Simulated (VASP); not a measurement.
Wanted: the native input for a VASP 6.6.1 run.

- Task: single point
- Functional: PBE
- Potentials or basis: VASP PAW PBE potentials, release 64 (In_d, Si, S)
- Cutoff: 500 eV
- k mesh: 4 × 4 × 1
- Occupations: gaussian, width 0.15 eV
- Spin: no spin polarisation
- Dipole correction: no
- Further INCAR settings: ALGO = Normal; EDIFF = 1e-06; NBANDS = 46

The structure of In2SiS lies in POSCAR:

```
In2SiS
1.0
    3.8235206080     -0.0000000033      0.0000000000
   -1.9117603011      3.3112659801      0.0000000000
    0.0000000000      0.0000000000     14.1504136543
In Si S
4 2 2
Direct
    0.3333333333      0.6666666667      0.1241251970
    0.3333333333      0.6666666667      0.3758748030
    0.6666666667      0.3333333333      0.6241251970
    0.6666666667      0.3333333333      0.8758748030
    0.3333333333      0.6666666667      0.7500000000
    0.6666666667      0.3333333333      0.2500000000
    0.0000000000      0.0000000000      0.0000000000
    0.0000000000      0.0000000000      0.5000000000
```

The cell was generated, and may not be a known phase.

The input as run:

INCAR

```
ALGO = Normal ; EDIFF = 1E-6
ENCUT = 500 ; GGA = PE
GGA_COMPAT = F ; ISIF = 2
ISMEAR = 0 ; LASPH = T
LCHARG = F ; LREAL = F
LWAVE = F ; NBANDS = 46
NELM = 120 ; PREC = Accurate
SIGMA = 0.15
```

KPOINTS

```
k-points
0
Gamma
  4 4 1
```

Potentials or basis: VASP PAW PBE potentials, release 64 (In_d, Si, S).

Launch:

```console
$ cat potpaw_PBE.64/In_d/POTCAR potpaw_PBE.64/Si/POTCAR potpaw_PBE.64/S/POTCAR > POTCAR
$ mpirun -np 1 vasp_std > vasp.out
```

Results of the run:

| Item | Value |
| --- | --- |
| Pressure | 0.3 GPa |
| Largest force | 0.016 eV/Å |
| Band gap on the k mesh | zero (bands 36 and 37 overlap by 2.58 eV) |

Caveat: the k points lie up to 0.47 Å⁻¹ apart, too coarse for converged energies and pressures of a metal; spin-orbit coupling is left out, which moves the levels of the heavy elements.

Run time: 38 s on 1 thread of Intel(R) Xeon(R) Processor (Emerald Rapids) (shared host), peak memory 0.27 GiB.
